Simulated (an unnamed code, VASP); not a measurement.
**Sc2GeSe in VASP and in the unnamed code**

```
Sc Ge Se
1.0
     3.92829    0.00000    0.00000
     0.00000    4.60496    0.00000
     0.00000    0.00000    5.17947
Sc Ge Se
2 1 1
Direct
  0.00000 0.00000 0.00000
  0.50000 0.50000 0.00000
  0.00000 0.00000 0.50000
  0.00000 0.50000 0.00000
```

Alike in both runs: task relaxation of cell and atoms; functional PBE; k mesh 4 × 4 × 4; occupations gaussian, width 0.1 eV; no spin polarisation.

```csv
,VASP,unnamed code
version,VASP 6.6.1,unnamed code
potentials or method,"VASP PAW PBE potentials, release 64 (Sc_sv, Ge_d, Se), cutoff 600 eV","scalar-relativistic, plane waves, PAW"
valence electrons in the cell,42,52
```

VASP gave:

```
gap on the k mesh at the Fermi level, each at its own relaxed structure (eV)  : none
relaxed volume (Å³/atom)                                                      : 34.37
relaxed length of the cell vector where the two differ most in proportion (Å) : 5.153
```

Question: What did the unnamed code give for the same quantities?

Answer: gap on the k mesh at the Fermi level, each at its own relaxed structure (eV): none; relaxed volume (Å³/atom): 34.35; relaxed length of the cell vector where the two differ most in proportion (Å): 5.150.

A gap of «none» marks a metal or a gap that the smearing closes. VASP's potentials hold 42 valence electrons a cell and the unnamed code's 52, so a difference there can come from the potentials and not from the codes.

The k mesh is coarse, so the values compare programs but aren't converged. Noted on VASP's run: the volume moved by over 15 %.

How long it took:

|  | VASP | unnamed code |
| --- | --- | --- |
| wall time | not given | 85 s |
| run on | 1 core | 1 thread |
| processor | AMD EPYC 7R13 (Zen 3) | Arm Neoverse V1 |
| launch command | `mpirun -np 1 vasp_std > vasp.out` | `dft run input.yaml --threads 1 --pin off --max-ram 2560MiB --backend cpu --events-out ev --progress --plain --runs-dir out` |

Each time is that of a single run on a shared host, so it is rough. The unnamed code's time covers its whole relaxation, of 11 steps. The unnamed code was a development build. These times show the scale of the cost.
